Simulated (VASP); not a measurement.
Cs: single point with r2SCAN

Cs:

```
Cs
1.0
     5.34989    0.00000    0.00000
    -2.67495    4.63314    0.00000
     0.00000    0.00000   17.61402
Cs
4
Direct
  0.00000 0.00000 0.00000
  0.00000 0.00000 0.50000
  0.33333 0.66667 0.25000
  0.66667 0.33333 0.75000
```

This isn't the form of Cs at room conditions, which is bcc.

| Quantity | Value |
| --- | --- |
| Program | VASP 6.6.1 |
| Task | single point |
| Functional | r2SCAN |
| Potentials or basis | VASP PAW PBE potentials, release 64 (Cs_sv) |
| Cutoff | 520 eV |
| k mesh | 8 × 8 × 2 |
| Occupations | fermi-dirac, width 0.1 eV |
| Spin | no spin polarisation |

The pressure is 0.3 GPa. The band gap on the k mesh is zero (bands 18 and 19 overlap by 1.67 eV).

Levels at points of the mesh, in eV from the Fermi level:
```csv
k point,band 14,band 15,band 16,band 17,band 18,band 19,band 20,band 21,band 22,band 23
"(0.00, 0.00, 0.00)",-11.12,-11.12,-11.12,-1.82,-1.15,-1.15,0.03,0.71,1.75,1.77
"(0.50, 0.00, 0.00)",-11.16,-11.15,-11.15,0.05,0.17,0.23,0.27,0.75,0.95,1.02
"(0.00, 0.00, 0.50)",-11.13,-11.13,-11.13,-1.65,-1.65,-0.47,-0.47,1.14,1.14,2.39
"(0.50, 0.00, 0.50)",-11.16,-11.15,-11.15,0.11,0.11,0.26,0.26,0.80,0.80,1.11
```

It took 37 min on 1 thread of Intel Xeon 8259CL, on a shared host, peak memory 0.63 GiB.

Caveat: the PAW data sets were made with another functional, which shifts forces and pressure a little; spin-orbit coupling is left out, which moves the levels of the heavy elements.
